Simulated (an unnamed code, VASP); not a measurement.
**Two plane-wave programs on LiSc2**

```
Li Sc
1.0
     1.71184    0.98833    5.17019
    -1.71184    0.98833    5.17019
     0.00000   -1.97666    5.17019
Li Sc
1 2
Direct
  0.00000 0.00000 0.00000
  0.75000 0.75000 0.75000
  0.25000 0.25000 0.25000
```

Alike in both runs: task relaxation of cell and atoms; functional PBE; k mesh 6 × 6 × 6; occupations gaussian, width 0.1 eV; no spin polarisation.

|  | VASP | unnamed code |
| --- | --- | --- |
| version | VASP 6.6.1 | unnamed code |
| potentials or method | VASP PAW PBE potentials, release 64 (Li_sv, Sc_sv) | scalar-relativistic, plane waves, PAW |
| plane-wave cutoff (eV) | 600 | 420 |
| valence electrons in the cell | 25 | 25 |

|  | VASP | unnamed code | unnamed code less VASP |
| --- | --- | --- | --- |
| gap on the k mesh at the Fermi level, each at its own relaxed structure (eV) | none | none | - |
| relaxed volume (Å³/atom) | 22.82 | 23.60 | +0.775 |
| relaxed length of the cell vector where the two differ most in proportion (Å) | 7.627 | 8.003 | +0.3761 |

A gap of «none» marks a metal or a gap that the smearing closes.

Noted on VASP's run: the cutoff is under 1.25 times that of the potentials, so the pressure is a little rough; the volume moved by over 15 %.

Cost of the runs:

|  | VASP | unnamed code |
| --- | --- | --- |
| wall time | not given | 32 s |
| run on | 1 core | 1 thread |
| processor | virtual AMD Turin | Arm Neoverse V1 |
| launch command | `mpirun -np 1 vasp_std > vasp.out` | `dft run input.yaml --threads 1 --pin off --max-ram 2560MiB --backend cpu --events-out ev --progress --plain --runs-dir out` |

Each time is that of a single run on a host shared with other jobs, which can slow it. The unnamed code's time covers its whole relaxation, of 15 steps. The unnamed code was a development build. These times show the scale of the cost.
